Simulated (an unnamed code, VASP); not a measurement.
## ScSn3Se in VASP and in the unnamed code

Contents of INCAR:

```
SYSTEM = ScSn3Se
  PREC = Accurate
  ENCUT = 600
  EDIFF = 1E-7
  ISMEAR = 0
  SIGMA = 0.1
  LREAL = .FALSE.
  LASPH = .TRUE.
  NELM = 80
  ALGO = Normal
  ISIF = 3
  LWAVE = .FALSE.
  LCHARG = .FALSE.
  GGA = PE
  IBRION = 2
  NSW = 90
  EDIFFG = -0.04
```

Contents of KPOINTS:

```
Automatic mesh
0
G
  4 4 4
  0 0 0
```

Contents of POSCAR:

```
ScSn3Se
1.0
    4.6537365100      0.0000000000      0.0000000000
    0.0000000000      4.6537365100      0.0000000000
    0.0000000000      0.0000000000      5.8866418700
Sc Sn Se
1 3 1
Direct
    0.0000000000      0.0000000000      0.9824594300
    0.0000000000      0.5000000000      0.4995295400
    0.5000000000      0.5000000000      0.0993413100
    0.5000000000      0.0000000000      0.4995295400
    0.5000000000      0.5000000000      0.6870401500
```

Input for the unnamed code:

```yaml
crystal:
  lattice:
    - [4.65373651, 0.0, 0.0]
    - [0.0, 4.65373651, 0.0]
    - [0.0, 0.0, 5.88664187]
  atoms:
    - { symbol: Sc, position: [0.0, 0.0, 0.98245943] }
    - { symbol: Sn, position: [0.0, 0.5, 0.49952954] }
    - { symbol: Sn, position: [0.5, 0.5, 0.09934131] }
    - { symbol: Sn, position: [0.5, 0.0, 0.49952954] }
    - { symbol: Se, position: [0.5, 0.5, 0.68704015] }
basis:
  ecutwfc: 420
kpoints:
  mp_grid: { grid: [4, 4, 4] }
hamiltonian:
  xc: pbe
scf:
  occupations: { method: gaussian, width: 0.1 }
  lower_state_search: "off"
output:
  forces: true
  stress: true
  eigenvalues: true
relax:
  adjacent_minimum: "off"
  f_tol: 0.04
  max_steps: 70
  cell: { stress_tol: 0.4 }
```

Change from the starting cell: species swapped into the NdBPt3 type (P4mm, No. 99).

Alike in both runs: task relaxation of cell and atoms; functional PBE; k mesh 4 × 4 × 4; occupations gaussian, width 0.1 eV; no spin polarisation.

```csv
,VASP,unnamed code
version,VASP 6.6.1,unnamed code
potentials or method,"VASP PAW PBE potentials, release 64 (Sc_sv, Sn_d, Se)","scalar-relativistic, plane waves, PAW"
plane-wave cutoff (eV),600,420
valence electrons in the cell,59,69
```

```tsv
	VASP	unnamed code	unnamed code less VASP
gap on the k mesh at the Fermi level, each at its own relaxed structure (eV)	none	none	-
relaxed volume (Å³/atom)	27.76	29.38	+1.614
relaxed length of the cell vector where the two differ most in proportion (Å)	8.667	7.503	-1.1643
```

A gap of «none» marks a metal or a gap that the smearing closes. One of these differences is far larger than is usual between the two programs; its cause wasn't traced. VASP's potentials hold 59 valence electrons a cell and the unnamed code's 69, so a difference there can come from the potentials and not from the codes.

How long it took:

- unnamed code: 160 s of wall time on 1 thread of an AMD EPYC 7R43 (Zen 3), started by `dft run input.yaml --threads 1 --pin off --max-ram 2560MiB --backend cpu --events-out ev --progress --plain --runs-dir out`.

Each run was timed once on a host shared with other jobs, which can slow it. The unnamed code's time covers its whole relaxation, of 16 steps. The unnamed code was a development build. These times show the scale of the cost.
